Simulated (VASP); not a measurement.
WAu: single point with HSE06

WAu:

```
W Au
1.0
     0.00000    2.74798    2.74798
     2.74798    0.00000    2.74798
     2.74798    2.74798    0.00000
W Au
1 1
Direct
  0.00000 0.00000 0.00000
  0.75000 0.75000 0.75000
```

```yaml
Program: VASP 6.6.1
Task: single point
Functional: HSE06
Potentials_or_basis: VASP PAW PBE potentials, release 64 (W_sv, Au)
Cutoff: 520 eV
k_mesh: 4 × 4 × 4
Occupations: fermi-dirac, width 0.05 eV
Spin: non-collinear spin, zero start, spin-orbit coupling
Starting_moments: "[[0.0, 0.0, 0.0], [0.0, 0.0, 0.0]] μB"
```

```yaml
Pressure: 28.4 GPa
Net_moment: 0.00 μB per cell
Valence_electrons_inside_the_program's_atomic_spheres: W 12.12; Au 10.33
```

Moments on the atoms (μB; x, y, z):
```
W   0.00 0.00 0.00
Au  0.00 0.00 0.00
```

It took 24 min on 4 MPI ranks on Oxide Virtual Turin-like Processor, on a shared host, peak memory 0.37 GiB a rank.

Caveat: the k points lie up to 0.50 Å⁻¹ apart; the PAW data sets were made with another functional, which shifts forces and pressure a little.
